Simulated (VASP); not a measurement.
# ZnSe (I-4m2) in VASP: notebook

The runs below take ZnSe through single point, relaxation of the atoms, with LDA.

All numbers are computed with VASP 6.6.1; they aren't measurements. Logs are shortened: lines on timing, memory, paths and dates and some standing lists are left out, and cuts for length are marked.

## Step 1: The cell of the first run

The structure is tetragonal, space group I-4m2 (No. 119). Conventional cell: a = 3.926 Å, b = 3.926 Å, c = 5.585 Å, α = 90.00°, β = 90.00°, γ = 90.00°. Within 3.2 Å of Zn (site symmetry -4m2) lie 4 Se at 2.41 Å. Within 3.2 Å of Se (site symmetry -4m2) lie 4 Zn at 2.41 Å.

## Step 2: Single point, LDA (strained cell)

File INCAR:

```
ALGO     = Normal         # electronic algorithm
EDIFF    = 1E-6           # SCF threshold, eV
ENCUT    = 500            # plane-wave cutoff, eV
GGA      = CA             # functional
GGA_COMPAT= False        
ISIF     = 2              # what is computed and relaxed
ISMEAR   = 0              # smearing method
LASPH    = True           # aspherical terms in the spheres
LCHARG   = False          # write CHGCAR
LREAL    = False          # projectors in reciprocal space
LWAVE    = False          # write WAVECAR
NBANDS   = 16             # bands
NELM     = 120            # most SCF steps
PREC     = Accurate       # precision mode
SIGMA    = 0.02           # smearing width, eV
```

File KPOINTS:

```
k-points
0
Gamma
  8 8 8
```

File POSCAR:

```
ZnSe
1.0
    0.0000000000      2.7761604567      2.7926733534
    2.7761604567      0.0000000000      2.7926733534
    2.7761604567      2.7761604567      0.0000000000
Zn Se
1 1
Direct
    0.0000000000      0.0000000000      0.0000000000
    0.2500000000      0.2500000000      0.2500000000
```

Potentials or basis: VASP PAW LDA potentials, release 64 (Zn, Se).

Run with:

```bash
cat potpaw_LDA.64/Zn/POTCAR potpaw_LDA.64/Se/POTCAR > POTCAR
mpirun -np 1 vasp_std > vasp.out
```

OUTCAR:

```text
EDIFF = 1E-6
   ENCUT = 500
   GGA = CA
   ISIF = 2
   ISMEAR = 0
   LASPH = True
   LREAL = False
   NELM = 120
   PREC = Accurate

 ion  position               nearest neighbor table
   1  0.000  0.000  0.000-   2 2.41   2 2.41   2 2.41   2 2.41
   2  0.250  0.250  0.250-   1 2.41   1 2.41   1 2.41   1 2.41

  LATTYP: Found a body centered tetragonal cell.
 ALAT       =     3.9260837692
 C/A-ratio  =     1.4226254546

  Lattice vectors:

 A1 = (  -2.7761604567,   0.0000000000,   2.7926733534)
 A2 = (   2.7761604567,   0.0000000000,   2.7926733534)
 A3 = (   0.0000000000,   2.7761604567,  -2.7926733534)

Analysis of symmetry for initial positions (statically):
=====================================================================
 Subroutine PRICEL returns:
 Original cell was already a primitive cell.

 Routine SETGRP: Setting up the symmetry group for a
 body centered tetragonal supercell.

 Subroutine GETGRP returns: Found  8 space group operations
 (whereof  8 operations were pure point group operations)
 out of a pool of 16 trial point group operations.

The static configuration has the point symmetry D_2d.

Analysis of symmetry for dynamics (positions and initial velocities):
=====================================================================
 Subroutine PRICEL returns:
 Original cell was already a primitive cell.

 Routine SETGRP: Setting up the symmetry group for a
 body centered tetragonal supercell.

 Subroutine GETGRP returns: Found  8 space group operations
 (whereof  8 operations were pure point group operations)
 out of a pool of 16 trial point group operations.

The dynamic configuration has the point symmetry D_2d.

 Subroutine INISYM returns: Found  8 space group operations
 (whereof  8 operations are pure point group operations),
 and found     1 'primitive' translations

----------------------------------------------------------------------------------------

                                     Primitive cell

  volume of cell :      43.0466

  direct lattice vectors                    reciprocal lattice vectors
     0.000000000  2.776160457  2.792673353    -0.180104863  0.180104863  0.179039915
     2.776160457  0.000000000  2.792673353     0.180104863 -0.180104863  0.179039915
     2.776160457  2.776160457  0.000000000     0.180104863  0.180104863 -0.179039915

  length of vectors
     3.937777462  3.937777462  3.926083769     0.311337140  0.311337140  0.311337140

  position of ions in fractional coordinates (direct lattice)
     0.000000000  0.000000000  0.000000000
     0.250000000  0.250000000  0.250000000

  ion indices of the primitive-cell ions
   primitive index   ion index
                 1           1
                 2           2

----------------------------------------------------------------------------------------

 KPOINTS: k-points

Automatic generation of k-mesh.
 Grid dimensions read from file:
 generate k-points for:    8    8    8

 Generating k-lattice:

  Cartesian coordinates                     Fractional coordinates (reciprocal lattice)
    -0.022513108  0.022513108  0.022379989     0.125000000  0.000000000  0.000000000
     0.022513108 -0.022513108  0.022379989     0.000000000  0.125000000  0.000000000
     0.022513108  0.022513108 -0.022379989     0.000000000  0.000000000  0.125000000

  Length of vectors
     0.038917143  0.038917143  0.038917143

  Shift w.r.t. Gamma in fractional coordinates (k-lattice)
     0.000000000  0.000000000  0.000000000

 Subroutine IBZKPT returns following result:
 ===========================================

 Found     59 irreducible k-points:

 Following reciprocal coordinates:
            Coordinates               Weight
  0.000000  0.000000  0.000000      1.000000
  0.125000  0.000000  0.000000      8.000000
  0.250000  0.000000  0.000000      8.000000
  0.375000 -0.000000  0.000000      8.000000
  0.500000  0.000000  0.000000      4.000000
  0.125000  0.125000  0.000000      2.000000
[... 16 lines left out ...]
  0.250000  0.000000  0.125000     16.000000
  0.375000  0.000000  0.125000     16.000000
 [... further k-points ...]
   k-points           NKPTS =     59   k-points in BZ     NKDIM =     59   number of bands    NBANDS=     16
   number of dos      NEDOS =    301   number of ions     NIONS =      2
   total plane-waves  NPLWV =  27000
   dimension x,y,z NGX =    30 NGY =   30 NGZ =   30
   dimension x,y,z NGXF=    60 NGYF=   60 NGZF=   60
   ions per type =               1   1
   NGX,Y,Z   is equivalent  to a cutoff of  12.67, 12.67, 12.70 a.u.
   NGXF,Y,Z  is equivalent  to a cutoff of  25.33, 25.33, 25.41 a.u.
 SYSTEM =  unknown system
   PREC   = accura    normal or accurate (medium, high low for compatibility)
   ISTART =      0    job   : 0-new  1-cont  2-samecut
   ICHARG =      2    charge: 1-file 2-atom 10-const
   ISPIN  =      1    spin polarized calculation?
   LNONCOLLINEAR =      F non collinear calculations
   LSORBIT =      F    spin-orbit coupling
   LASPH  =      T    aspherical Exc in radial PAW
   ENCUT  =  500.0 eV  36.75 Ry    6.06 a.u.   7.18  7.18  7.16*2*pi/ulx,y,z
   NELM   =    120;   NELMIN=  2; NELMDL= -5     # of ELM steps
   EDIFF  = 0.1E-05   stopping-criterion for ELM
   LREAL  =      F    real-space projection
   EDIFFG = 0.1E-04   stopping-criterion for IOM
   NSW    =      0    number of steps for IOM
   IBRION =     -1    ionic relax: 0-MD 1-quasi-New 2-CG
   NFREE  =      0    steps in history (QN), initial steepest desc. (CG)
   ISIF   =      2    stress and relaxation
   ISYM   =      2    0-nonsym 1-usesym 2-fastsym
   POTIM  = 0.5000    time-step for ionic-motion
   TEBEG  =    0.0;   TEEND  =   0.0 temperature during run
   PSTRESS=    0.0 pullay stress
   NELECT =      18.0000    total number of electrons
   NUPDOWN=      -1.0000    fix difference up-down
   EMIN   =  10.00;   EMAX   =-10.00  energy-range for DOS
   EFERMI =   0.00;   METHOD = LEGACY
   ISMEAR =     0;   SIGMA  =   0.02  broadening in eV -4-tet -1-fermi 0-gaus
   EFERMI_NEDOS =   21; number of points for ismear=-14 and -15
   IALGO  =     38    algorithm
   IMIX   =      4    mixing-type and parameters
     AMIX     =   0.40;   BMIX     =  1.00
     AMIX_MAG =   1.60;   BMIX_MAG =  1.00
  volume/ion in A,a.u.               =      21.52       145.25
  Fermi-wavevector in a.u.,A,eV,Ry     =   1.224201  2.313404 20.390603  1.498667
  Thomas-Fermi vector in A             =   2.359284
   LORBIT       =      0    0 simple, 1 ext, 2 COOP (PROOUT), +10 PAW based schemes
   GGA     = CA    functional components
   LHFCALC =     F    Hartree Fock is set to
   AEXX    =    0.0000 exact exchange contribution
   IVDW    =     0    specifies the selected vdW correction
   LEPSILON=     F    determine dielectric tensor
   LRPA    =     F    only Hartree local field effects (RPA)
 non-spin polarized calculation
 Gauss-broadening in eV      SIGMA  =   0.02
  energy-cutoff  :      500.00
  volume of cell :       43.05
 maximum number of plane-waves:      1109
 NGX is ok and might be reduce to    30

 number of electron      17.9999987 magnetization

 Free energy of the ion-electron system (eV)
  ---------------------------------------------------
  ext. energy  EPLUGINS =         0.00000000
  ---------------------------------------------------
  free energy    TOTEN  =        -7.37126719 eV

  energy without entropy =       -7.37126719  energy(sigma->0) =       -7.37126719

 E-fermi :   2.1335     XC(G=0):  -9.9483

 val. band max:        2.0210652832   @ k =   0.0000   0.0000   0.0000
 cond. band min:       3.3125607621   @ k =   0.0000   0.0000   0.0000
 fundamental gap:      1.2914954789
 Fermi energy:         2.1335272752

 k-point     1 :       0.0000    0.0000    0.0000
  band No.  band energies     occupation
      1     -11.6493      2.00000
      2      -4.8839      2.00000
      3      -4.8811      2.00000
      4      -4.8811      2.00000
      5      -4.4721      2.00000
      6      -4.4704      2.00000
[... 8 lines left out ...]
     15      13.5516      0.00000
     16      13.6652      0.00000

 k-point     2 :       0.1250    0.0000    0.0000
  band No.  band energies     occupation
      1     -11.5368      2.00000
      2      -4.8785      2.00000
      3      -4.8653      2.00000
      4      -4.8633      2.00000
      5      -4.4737      2.00000
      6      -4.4724      2.00000
[... 8 lines left out ...]
     15      12.7575      0.00000
     16      12.7736      0.00000

 k-point     3 :       0.2500    0.0000    0.0000
  band No.  band energies     occupation
      1     -11.2429      2.00000
      2      -4.8293      2.00000
      3      -4.8260      2.00000
      4      -4.8244      2.00000
      5      -4.4717      2.00000
      6      -4.4714      2.00000
[... 8 lines left out ...]
     15      12.4804      0.00000
     16      12.5986      0.00000

 k-point     4 :       0.3750   -0.0000    0.0000
  band No.  band energies     occupation
      1     -10.9089      2.00000
      2      -4.7970      2.00000
      3      -4.7935      2.00000
      4      -4.6232      2.00000
      5      -4.4599      2.00000
      6      -4.4588      2.00000
[... 8 lines left out ...]
     15      13.6424      0.00000
     16      13.6657      0.00000
[... 324 lines left out ...]
 k-point    22 :       0.1250    0.0000    0.1250
  band No.  band energies     occupation
      1     -11.4987      2.00000
      2      -4.8949      2.00000
      3      -4.8511      2.00000
      4      -4.8479      2.00000
      5      -4.4843      2.00000
      6      -4.4635      2.00000
[... 8 lines left out ...]
     15      13.2823      0.00000
     16      13.8071      0.00000

 k-point    23 :       0.2500    0.0000    0.1250
  band No.  band energies     occupation
      1     -11.2639      2.00000
      2      -4.8822      2.00000
      3      -4.8096      2.00000
      4      -4.8053      2.00000
      5      -4.4908      2.00000
      6      -4.4562      2.00000
[... 8 lines left out ...]
     15      13.6254      0.00000
     16      14.1138      0.00000

 k-point    24 :       0.3750    0.0000    0.1250
  band No.  band energies     occupation
      1     -10.9380      2.00000
      2      -4.8152      2.00000
      3      -4.7727      2.00000
      4      -4.7050      2.00000
      5      -4.4688      2.00000
      6      -4.4476      2.00000
[... 8 lines left out ...]
     15      13.7592      0.00000
     16      14.4466      0.00000

 [... further k-points ...]

------------------------ aborting loop because EDIFF is reached ----------------------------------------

  FORCE on cell =-STRESS in cart. coord.  units (eV):
  Direction    XX          YY          ZZ          XY          YZ          ZX
  --------------------------------------------------------------------------------------
  -------------------------------------------------------------------------------------
  Total        0.1627381      0.1627381      0.1012220      0.0000000      0.0000000     -0.0000000
  in kB        6.0570407      6.0570407      3.7674380      0.0000000      0.0000000     -0.0000000
  external PRESSURE =       5.2938398 kB  Pullay stress =       0.0000000 kB

 VOLUME and BASIS-vectors are now :
 -----------------------------------------------------------------------------
  energy-cutoff  :      500.00
  volume of cell :       43.05
      direct lattice vectors                 reciprocal lattice vectors
     0.000000000  2.776160457  2.792673353    -0.180104863  0.180104863  0.179039915
     2.776160457  0.000000000  2.792673353     0.180104863 -0.180104863  0.179039915
     2.776160457  2.776160457  0.000000000     0.180104863  0.180104863 -0.179039915

 POSITION                                       TOTAL-FORCE (eV/Angst)
 -----------------------------------------------------------------------------------
      0.00000      0.00000      0.00000        -0.000000     -0.000000     -0.000000
      1.38808      1.38808      1.39634         0.000000      0.000000      0.000000
 -----------------------------------------------------------------------------------
    total drift:                               -0.000000     -0.000000      0.000000

  FREE ENERGIE OF THE ION-ELECTRON SYSTEM (eV)
  ---------------------------------------------------
  free  energy   TOTEN  =        -7.3712671938 eV

  energy  without entropy=       -7.3712671938  energy(sigma->0) =       -7.37126719
```

It took 44 s on 1 thread of Intel Xeon (Emerald Rapids), shared host; peak memory 0.17 GiB.

Results:

```yaml
Free_energy: -7.3713 eV
Pressure: 0.5 GPa
Band_gap_on_the_k_mesh: 1.29 eV
```

Stress tensor (GPa, compression positive):
```
0.61 0.00 0.00
0.00 0.61 0.00
0.00 0.00 0.38
```

Caveat: the cell differs from its parent crystal (strained cell).

## Step 3: Single point, LDA

File INCAR:

```
PREC = Accurate
ENCUT = 500
EDIFF = 1E-6
ISMEAR = 0
SIGMA = 0.01
LREAL = F
LASPH = T
NELM = 120
ALGO = Normal
ISIF = 2
LWAVE = F
LCHARG = F
GGA = CA
NBANDS = 16
GGA_COMPAT = F
```

File KPOINTS:

```
Automatic mesh
0
Gamma
  8 8 8
```

POSCAR is that of step 2.

Potentials or basis: VASP PAW LDA potentials, release 64 (Zn, Se).

Run with:

```bash
cat potpaw_LDA.64/Zn/POTCAR potpaw_LDA.64/Se/POTCAR > POTCAR
mpirun -np 1 vasp_std > vasp.out
```

It took 45 s on 1 thread of Intel Xeon (Emerald Rapids), shared host; peak memory 0.17 GiB.

The run converged. Its results:

| Item | Value |
| --- | --- |
| Free energy | -7.3713 eV |
| Pressure | 0.5 GPa |
| Band gap on the k mesh | 1.29 eV |

Stress tensor (GPa, compression positive):
```
0.61 0.00 0.00
0.00 0.61 0.00
0.00 0.00 0.38
```

Levels at points of the mesh, in eV from the valence-band top:
```tsv
k point	band 6	band 7	band 8	band 9	band 10	band 11	band 12	band 13
(0.00, 0.00, 0.00)	-6.49	-0.02	0.00	0.00	1.29	5.67	5.67	5.68
(0.50, 0.00, 0.00)	-6.31	-5.67	-0.99	-0.95	2.46	6.24	6.29	8.49
(0.50, 0.50, 0.00)	-6.30	-5.11	-2.40	-2.40	2.69	3.34	10.90	11.47
(0.50, 0.00, 0.50)	-6.29	-5.07	-2.44	-2.42	2.66	3.29	10.96	11.43
```

## Step 4: Single point, LDA

File INCAR:

```
SYSTEM = ZnSe
ALGO = Normal
EDIFF = 1E-6
ENCUT = 500
GGA = CA
GGA_COMPAT = .FALSE.
ISIF = 2
ISMEAR = 0
LASPH = .TRUE.
LCHARG = .FALSE.
LREAL = .FALSE.
LWAVE = .FALSE.
NBANDS = 16
NELM = 120
PREC = Accurate
SIGMA = 0.01
```

File KPOINTS:

```
k-points
0
G
  8 8 8
  0 0 0
```

POSCAR is that of step 3.

Run with:

```bash
cat potpaw_LDA.64/Zn/POTCAR potpaw_LDA.64/Se/POTCAR > POTCAR
mpirun -np 1 vasp_std > vasp.out
```

Run time: 53 s. Hardware: 1 thread of Intel Xeon (Emerald Rapids), shared host; peak memory 0.17 GiB.

It converged, with:

```yaml
Free_energy: -7.3713 eV
Pressure: 0.5 GPa
Band_gap_on_the_k_mesh: 1.29 eV
```

Stress tensor (GPa, compression positive):
```
0.61 0.00 0.00
0.00 0.61 0.00
0.00 0.00 0.38
```

Levels at points of the mesh, in eV from the valence-band top:
| k point | band 6 | band 7 | band 8 | band 9 | band 10 | band 11 | band 12 | band 13 |
| --- | --- | --- | --- | --- | --- | --- | --- | --- |
| (0.00, 0.00, 0.00) | -6.49 | -0.02 | 0.00 | 0.00 | 1.29 | 5.67 | 5.67 | 5.68 |
| (0.50, 0.00, 0.00) | -6.31 | -5.67 | -0.99 | -0.95 | 2.46 | 6.24 | 6.29 | 8.49 |
| (0.50, 0.50, 0.00) | -6.30 | -5.11 | -2.40 | -2.40 | 2.69 | 3.34 | 10.90 | 11.47 |
| (0.50, 0.00, 0.50) | -6.29 | -5.07 | -2.44 | -2.42 | 2.66 | 3.29 | 10.96 | 11.43 |

## Step 5: Relaxation of the atoms, LDA (strained cell)

File INCAR:

```
  PREC = Accurate
  ENCUT = 450
  EDIFF = 1E-7
  ISMEAR = 0
  SIGMA = 0.02
  LREAL = F
  LASPH = T
  NELM = 120
  ALGO = Normal
  ISIF = 2
  LWAVE = F
  LCHARG = F
  GGA = CA
  IBRION = 2
  NSW = 60
  EDIFFG = -0.002
  GGA_COMPAT = F
  NELMIN = 4
```

File KPOINTS:

```
Automatic mesh
0
Gamma
  8 8 8
```

File POSCAR:

```
ZnSe
1.0
    0.0000000000      2.7761604567      2.7881859386
    2.7761604567      0.0000000000      2.7881859386
    2.7761604567      2.7761604567      0.0000000000
Zn Se
1 1
Direct
    0.0000000000      0.0000000000      0.0000000000
    0.2500000000      0.2500000000      0.2500000000
```

Run with:

```bash
cat potpaw_LDA.64/Zn/POTCAR potpaw_LDA.64/Se/POTCAR > POTCAR
mpirun -np 1 vasp_std > vasp.out
```

It took 35 s on 1 thread of Intel Xeon (Emerald Rapids), shared host; peak memory 0.16 GiB.

Results (log left out):

| Item | Value |
| --- | --- |
| Free energy | -7.3707 eV |
| Pressure after relaxing | 0.6 GPa |
| Band gap on the k mesh | 1.30 eV |

Stress tensor (GPa, compression positive):
```
0.62 0.00 0.00
0.00 0.62 0.00
0.00 0.00 0.45
```

Final structure:
```yaml
crystal:
  lattice:
    - [0.00000, 2.77616, 2.78819]
    - [2.77616, 0.00000, 2.78819]
    - [2.77616, 2.77616, 0.00000]
  atoms:
    - { symbol: Zn, position: [0.00000, 0.00000, 0.00000] }
    - { symbol: Se, position: [0.25000, 0.25000, 0.25000] }
```

Levels at points of the mesh, in eV from the valence-band top:
| k point | band 7 | band 8 | band 9 | band 10 | band 11 | band 12 |
| --- | --- | --- | --- | --- | --- | --- |
| (0.00, 0.00, 0.00) | -0.02 | 0.00 | 0.00 | 1.30 | 5.68 | 5.68 |
| (0.50, 0.00, 0.00) | -5.68 | -0.98 | -0.95 | 2.47 | 6.25 | 6.28 |
| (0.50, 0.50, 0.00) | -5.11 | -2.41 | -2.41 | 2.68 | 3.34 | 10.92 |
| (0.50, 0.00, 0.50) | -5.08 | -2.44 | -2.43 | 2.66 | 3.29 | 10.96 |

Caveat: the cell differs from its parent crystal (strained cell).

## Step 6: Relaxation of the atoms, LDA (strained cell)

File INCAR:

```
  PREC = Accurate
  ENCUT = 450
  EDIFF = 1E-7
  ISMEAR = 0
  SIGMA = 0.02
  LREAL = False
  LASPH = True
  NELM = 120
  ALGO = Normal
  ISIF = 2
  LWAVE = False
  LCHARG = False
  GGA = CA
  IBRION = 2
  NSW = 60
  EDIFFG = -0.002
  GGA_COMPAT = False
  NELMIN = 4
```

File KPOINTS:

```
regular mesh
0
Gamma
  8 8 8
```

File POSCAR:

```
ZnSe
1.0
    0.0000000000      2.7761604567      2.7911518627
    2.7761604567      0.0000000000      2.7911518627
    2.7761604567      2.7761604567      0.0000000000
Zn Se
1 1
Direct
    0.0000000000      0.0000000000      0.0000000000
    0.2500000000      0.2500000000      0.2500000000
```

Potentials or basis: VASP PAW LDA potentials, release 64 (Zn, Se).

Run with:

```bash
cat potpaw_LDA.64/Zn/POTCAR potpaw_LDA.64/Se/POTCAR > POTCAR
mpirun -np 1 vasp_std > vasp.out
```

Run time: 31 s. Hardware: 1 thread of Intel Xeon (Emerald Rapids), shared host; peak memory 0.16 GiB.

The run converged. Its results:

| Property | Result |
| --- | --- |
| Free energy | -7.3709 eV |
| Pressure after relaxing | 0.5 GPa |
| Band gap on the k mesh | 1.29 eV |

Stress tensor (GPa, compression positive):
```
0.55 0.00 0.00
0.00 0.55 0.00
0.00 0.00 0.34
```

Final structure:
```xyz
2
Lattice="0.0000 2.7762 2.7912 2.7762 0.0000 2.7912 2.7762 2.7762 0.0000" Properties=species:S:1:pos:R:3 pbc="T T T"
Zn    0.0000    0.0000    0.0000
Se    1.3881    1.3881    1.3956
```

Levels at points of the mesh, in eV from the valence-band top:
```tsv
k point	band 6	band 7	band 8	band 9	band 10	band 11	band 12	band 13
(0.00, 0.00, 0.00)	-6.49	-0.02	0.00	0.00	1.29	5.67	5.67	5.68
(0.50, 0.00, 0.00)	-6.31	-5.67	-0.98	-0.95	2.46	6.24	6.29	8.49
(0.50, 0.50, 0.00)	-6.30	-5.11	-2.40	-2.40	2.69	3.34	10.91	11.48
(0.50, 0.00, 0.50)	-6.29	-5.07	-2.44	-2.43	2.66	3.29	10.96	11.44
```

Caveat: the cell differs from its parent crystal (strained cell).

## Step 7: Summary

| task | cell | cutoff (eV) | smearing | gap on the mesh (eV) | pressure (GPa) |
| --- | --- | --- | --- | --- | --- |
| single point | a = 3.938, b = 3.938, c = 3.926 Å, angles 60.1, 60.1, 59.8°, 2 atoms | 500 | gaussian 0.02 eV | 1.29 | 0.5 |
| single point | a = 3.938, b = 3.938, c = 3.926 Å, angles 60.1, 60.1, 59.8°, 2 atoms | 500 | gaussian 0.01 eV | 1.29 | 0.5 |
| relaxation of the atoms | atoms relaxed from a = 3.935, b = 3.935, c = 3.926 Å, angles 60.1, 60.1, 59.9°, 2 atoms | 450 | gaussian 0.02 eV | 1.30 | 0.6 |
| relaxation of the atoms | atoms relaxed from a = 3.937, b = 3.937, c = 3.926 Å, angles 60.1, 60.1, 59.8°, 2 atoms | 450 | gaussian 0.02 eV | 1.29 | 0.5 |

Alike in all rows: level LDA; potentials or basis VASP PAW LDA potentials, release 64 (Zn, Se); no spin polarisation; k mesh 8 × 8 × 8.

Absolute energies hang on the potentials; compare differences alone.
